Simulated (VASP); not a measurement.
A run of VASP 6.6.1 is set up as follows.

Contents of INCAR:

```
ALGO = Normal ; EDIFF = 1E-6
EFERMI = MIDGAP ; ENCUT = 310
GGA = PS ; GGA_COMPAT = F
ISIF = 2 ; ISMEAR = 0
LASPH = T ; LCHARG = F
LREAL = F ; LWAVE = F
NELM = 120 ; PREC = Accurate
SIGMA = 0.03
```

Contents of KPOINTS:

```
Automatic mesh
0
Gamma
  6 6 3
  0 0 0
```

POSCAR

```
PbI2
1.0
    4.5550000000      0.0000000000      0.0000000000
   -2.2775000000      3.9447457142      0.0000000000
    0.0000000000      0.0000000000      7.0816550000
Pb I
1 2
Direct
    0.0000000000      0.0000000000      0.0000000000
    0.6666666700      0.3333333300      0.7350000000
    0.3333333300      0.6666666700      0.2707331200
```

Potentials or basis: VASP PAW PBE potentials, release 64 (Pb_d, I).

Launch:

```console
$ cat potpaw_PBE.64/Pb_d/POTCAR potpaw_PBE.64/I/POTCAR > POTCAR
$ mpirun -np 1 vasp_std > vasp.out
```

Question: Estimate the band gap on the k mesh.

Answer: 2.32 eV (least direct gap 2.35 eV).

Question: Predict the largest force.

Answer: 0.202 eV/Å.

Question: What does it give for the pressure?

Answer: -0.8 GPa.

Stress tensor (GPa, compression positive):
```
-0.71  0.00  0.00
 0.00 -0.71  0.00
 0.00  0.00 -0.85
```

Caveat: the cell differs from its parent crystal (last atom moved by 0.04 Å along z, cell strained by +1.5% along z); the PAW data sets were made with another functional, which shifts forces and pressure a little; spin-orbit coupling is left out, which moves the levels of the heavy elements; an odd mesh through Γ misses points on the zone boundary, where band edges can lie; this functional lacks dispersion, which binds the layers, so the pressure and a relaxed spacing across them are unreliable.

Time and hardware: the PBEsol single point behind this (3 atoms in its input) took 8.5 s of wall time on one MPI rank of Intel Xeon 6975P-C (Granite Rapids). The host was shared, so the time is rough.
